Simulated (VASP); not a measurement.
Crystal: SiO2.

```
CELL_PARAMETERS angstrom
4.97090 0.00000 0.00000
0.00000 4.97090 0.00000
0.00000 0.00000 6.92780
ATOMIC_POSITIONS crystal
Si 0.30547 0.30547 0.00000
Si 0.19453 0.80547 0.25000
Si 0.69453 0.69453 0.50000
Si 0.80547 0.19453 0.75000
O 0.23646 0.11679 0.18522
O 0.38321 0.73646 0.43522
O 0.76354 0.88321 0.68522
O 0.61679 0.26354 0.93522
O 0.73646 0.38321 0.56478
O 0.88321 0.76354 0.31478
O 0.26354 0.61679 0.06478
O 0.11679 0.23646 0.81478
```

Base run:

| Item | Value |
| --- | --- |
| Program | VASP 6.6.1 |
| Functional | PBE |
| Potentials or basis | VASP PAW PBE potentials, release 64 (Si, O) |
| Cutoff | 520 eV |
| k mesh | 5 × 5 × 4 |
| Occupations | fermi-dirac, width 0.02 eV |
| Spin | no spin polarisation |

Its results: band gap on the k mesh 5.62 eV; pressure 1.4 GPa; largest force 0.018 eV/Å.

Task: The run is repeated on the same cell with these changes: functional from PBE to r2SCAN; further incar settings from ALGO = Normal; EDIFF = 1e-06; NBANDS = 44 to ALGO = Normal; EDIFF = 1e-08; NBANDS = 44. What comes out?

Result: Band gap on the k mesh 6.27 eV; pressure -3.3 GPa; largest force 0.294 eV/Å.

Caveats: the cell stands under tension (at least some runs); the PAW data sets were made with another functional, which shifts forces and pressure a little (at least some runs).

A k mesh can miss the band edges.

Cost: of two timed runs behind this (inputs of 12 atoms), the shorter needed 2.1 min of wall time and the longer 8.5 min, on one MPI rank of Intel Xeon Platinum 8488C (Sapphire Rapids). Among them: PBE single point, 2.1 min. Launch command: `mpirun -np 1 vasp_std > vasp.out`. The hosts were shared, so the times are rough.
